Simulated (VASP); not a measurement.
A run of VASP 6.6.1 is set up as follows.

Contents of INCAR:

```
SYSTEM = B2P5
PREC = Accurate ; ENCUT = 500
EDIFF = 1E-6 ; ISMEAR = 0
SIGMA = 0.2 ; LREAL = .False.
LASPH = .True. ; NELM = 120
ALGO = Normal ; ISIF = 2
LWAVE = .False. ; LCHARG = .True.
GGA = PE ; LELF = .True.
LVHAR = .True. ; NBANDS = 24
GGA_COMPAT = .False.
```

Contents of KPOINTS:

```
regular mesh
0
Gamma
  4 4 3
  0 0 0
```

The input POSCAR:

```
B2P5
1.0
    3.9851758678      0.0000000000      0.0000000000
    0.0000000000      4.1275997646      0.0000000000
    0.0000000000      0.0000000000      6.4159908759
B P
2 5
Direct
    0.5000000000      0.0000000000      0.5000000000
    0.0000000000      0.0000000000      0.0000000000
    0.0000000000      0.0000000000      0.3117246487
    0.0000000000      0.0000000000      0.6882753513
    0.5000000000      0.5000000000      0.5000000000
    0.5000000000      0.0000000000      0.0000000000
    0.0000000000      0.5000000000      0.0000000000
```

Potentials or basis: VASP PAW PBE potentials, release 64 (B, P).

Run with:

```sh
$ cat potpaw_PBE.64/B/POTCAR potpaw_PBE.64/P/POTCAR > POTCAR
$ mpirun -np 1 vasp_std > vasp.out
```

Problem. Predict the band gap on the k mesh.

Solution. Zero (an odd number of electrons rules out a gap without spin polarisation).

Problem. Estimate the largest force.

Solution. 0.040 eV/Å.

Problem. What does it give for the pressure?

Solution. -0.2 GPa.

Stress tensor (GPa, compression positive):
```
-0.18  0.00  0.00
 0.00 -0.04  0.00
 0.00  0.00 -0.26
```

Caveat: the k points lie up to 0.39 Å⁻¹ apart, too coarse for converged energies and pressures of a metal; an odd number of electrons without spin polarisation forces a metal; a magnetic or distorted state may lie lower.

Time and hardware: the PBE single point behind this (7 atoms in its input) took 58 s of wall time on one MPI rank of Intel Xeon 8481C. The host was shared, so the time is rough.
